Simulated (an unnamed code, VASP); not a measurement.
## InSb2As3: VASP beside the unnamed code

```xyz
6
Lattice="2.8447 1.6424 5.6640 -2.8447 1.6424 5.6640 0.0000 -3.2847 5.6640" Properties=species:S:1:pos:R:3 pbc="T T T"
In    0.0000    0.0000    0.0000
Sb    0.0000    0.0000    9.9255
Sb    0.0000    0.0000    7.0665
As   -1.4223    0.8212    2.8320
As    1.4223    0.8212    2.8320
As    0.0000   -1.6424    2.8320
```

Change from the starting cell: species swapped into the Lu2Al3Fe type (R-3m, No. 166).

Alike in both runs: functional PBE; k mesh 12 × 12 × 12; occupations gaussian, width 0.1 eV; no spin polarisation.

The unnamed code relaxed the structure, and its values are those at the end. VASP's run is a single point on that final structure, the one shown.

|  | VASP | unnamed code |
| --- | --- | --- |
| version | VASP 6.6.1 | unnamed code |
| potentials or method | VASP PAW PBE potentials, release 64 (In_d, Sb, As) | scalar-relativistic, plane waves, PAW |
| plane-wave cutoff (eV) | 520 | 420 |
| valence electrons in the cell | 38 | 88 |

```tsv
	VASP	unnamed code	unnamed code less VASP
gap on the k mesh at the Fermi level (eV)	none	none	-
pressure (GPa)	0.0	0.0	0.00
```

A gap of «none» marks a metal or a gap that the smearing closes. VASP's potentials hold 38 valence electrons a cell and the unnamed code's 88, so a difference there can come from the potentials and not from the codes.

Spin-orbit coupling is off throughout.

Run times:

- unnamed code: 6.0 min of wall time on 1 thread of an Arm Neoverse V2, started by `dft run input.yaml --threads 1 --pin off --max-ram 2560MiB --backend cpu --events-out ev --progress --plain --runs-dir out`.

Each run was timed once on a shared host, so it is rough. The unnamed code's time covers its whole relaxation, of 5 steps. The unnamed code was a development build. These times show the scale of the cost.
